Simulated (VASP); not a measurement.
Set up this calculation in VASP 6.6.1, as the native input.

```
Task                   : electric field gradients
Functional             : PBEsol
Potentials or basis    : VASP PAW PBE potentials, release 64 (W_sv)
Cutoff                 : 400 eV
k mesh                 : 14 × 14 × 14
Occupations            : fermi-dirac, width 0.05 eV
Spin                   : no spin polarisation
Dipole correction      : no
Further INCAR settings : ALGO = Normal; EDIFF = 1e-08; NBANDS = 13
```

The structure of W lies in POSCAR:

```
W
1.0
    0.0000000000      2.0300000000      2.0503000000
    2.0300000000      0.0000000000      2.0503000000
    2.0300000000      2.0300000000      0.0000000000
W
1
Direct
    0.0000000000      0.0000000000      0.0000000000
```

This isn't the form of W at room conditions, which is bcc.

This cell differs from its parent crystal: zz strain of +1 %.

One way to write it, as run:

INCAR

```
SYSTEM = W
PREC = Accurate
ENCUT = 400
EDIFF = 1E-8
ISMEAR = -1
SIGMA = 0.05
LREAL = .FALSE.
LASPH = .TRUE.
NELM = 120
ALGO = Normal
ISIF = 2
LWAVE = .FALSE.
LCHARG = .FALSE.
GGA = PS
LEFG = .TRUE.
NBANDS = 13
GGA_COMPAT = .FALSE.
```

KPOINTS

```
regular mesh
0
G
  14 14 14
  0 0 0
```

Potentials or basis: VASP PAW PBE potentials, release 64 (W_sv).

Command:

```console
$ cat potpaw_PBE.64/W_sv/POTCAR > POTCAR
$ mpirun -np 1 vasp_std > vasp.out
```

It gave:

```json
{"Pressure": "-14.7 GPa", "Band gap on the k mesh": "zero (bands 7 and 8 overlap by 3.46 eV)", "Largest electric field gradient by atom": "W -5.1 V/Å²"}
```

Caveat: the cell differs from its parent crystal (zz strain of +1 %); the cell stands under tension; without QUAD_EFG the Cq values of the log hold for a quadrupole moment of 1 mb, not for the nuclei; the PAW data sets were made with another functional, which shifts forces and pressure a little; spin-orbit coupling is left out, which moves the levels of the heavy elements.

Run time: 57 s on 1 thread of AMD EPYC (Zen 3), on a shared host, peak memory 0.12 GiB.
